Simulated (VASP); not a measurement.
# Li2AlO2: single point with PBE

Crystal: Li2AlO2.

```
CELL_PARAMETERS angstrom
-1.87453 1.87453 3.48087
1.87453 -1.87453 3.48087
1.87453 1.87453 -3.48087
ATOMIC_POSITIONS crystal
Li 0.32930 0.32930 0.00000
Li 0.67070 0.67070 0.00000
Al 0.00000 0.00000 0.00000
O 0.25000 0.75000 0.50000
O 0.75000 0.25000 0.50000
```

The cell was generated, and may not be a known phase.

| Property | Result |
| --- | --- |
| Program | VASP 6.6.1 |
| Task | single point |
| Functional | PBE |
| Potentials or basis | VASP PAW PBE potentials, release 64 (Li_sv, Al, O) |
| Cutoff | 750 eV |
| k mesh | 7 × 7 × 7 |
| Occupations | gaussian, width 0.2 eV |
| Spin | no spin polarisation |
| Dipole correction | no |
| Further INCAR settings | ALGO = Normal; EDIFF = 1e-06; NBANDS = 18 |

```yaml
Pressure: 0.1 GPa
Largest_force: 0.015 eV/Å
Band_gap_on_the_k_mesh: zero (an odd number of electrons rules out a gap without spin polarisation)
```

Forces in eV/Å, atoms in the order of the input:
```
Li   0.000  0.000  0.015
Li   0.000  0.000 -0.015
Al   0.000  0.000  0.000
O    0.000  0.000  0.000
O    0.000  0.000  0.000
```

Stress tensor (GPa, compression positive):
```
0.10 0.00 0.00
0.00 0.10 0.00
0.00 0.00 0.02
```

Levels at points of the mesh, in eV from the Fermi level:
| k point | band 8 | band 9 | band 10 | band 11 | band 12 | band 13 |
| --- | --- | --- | --- | --- | --- | --- |
| (0.00, 0.00, 0.00) | -3.75 | -3.48 | -2.05 | -2.05 | 3.00 | 3.00 |

Wall time 88 s on 1 thread of Intel Xeon 8481C, with other jobs on the host, peak memory 0.25 GiB.
